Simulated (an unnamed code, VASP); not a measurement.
# One calculation of Os, two programs

```
Os
1.0
     2.77008    0.00000    0.00000
    -1.38504    2.39896    0.00000
     0.00000    0.00000    4.37654
Os
2
Direct
  0.66667 0.33333 0.75000
  0.33333 0.66667 0.25000
```

Alike in both runs: task single point; functional r2SCAN0; k mesh 6 × 6 × 3; occupations fermi-dirac, width 0.05 eV; no spin polarisation.

|  | VASP | unnamed code |
| --- | --- | --- |
| version | VASP 6.6.1 | unnamed code |
| potentials or method | VASP PAW PBE potentials, release 64 (Os) | unnamed-code PAW |
| plane-wave cutoff (eV) | 520 | 500 |
| valence electrons in the cell | 16 | 32 |

```tsv
	VASP	unnamed code	unnamed code less VASP
gap on the k mesh at the Fermi level (eV)	none	none	-
pressure (GPa)	-23.6	-24.8	-1.17
traceless stress, the component that is largest in VASP (GPa)	-5.00	-5.47	-0.468
```

VASP's potentials were made for PBE, not for r2SCAN0. A gap of «none» marks a metal or a gap that the smearing closes. With one functional, cell and mesh, what is left measures potentials, basis and numerics. VASP's potentials hold 16 valence electrons a cell and the unnamed code's 32, so a difference there can come from the potentials and not from the codes.

The k mesh is coarse, so the values compare programs but aren't converged. Neither program's run includes spin-orbit coupling.

How long it took:

|  | VASP | unnamed code |
| --- | --- | --- |
| wall time | not given | 12 s |
| run on | 1 core | 2 threads |
| processor | Intel Xeon Platinum 8124M (Skylake/Cascade Lake) | Arm Neoverse V1 |
| launch command | `mpirun -np 1 vasp_std > vasp.out` | `dft run input.yaml --threads 2 --pin off --max-ram 5632MiB --backend cpu --events-out ev --progress --plain --runs-dir out` |

Each run was timed once on a shared host, so it is rough. A run may also have computed things that aren't shown. The unnamed code was a development build.
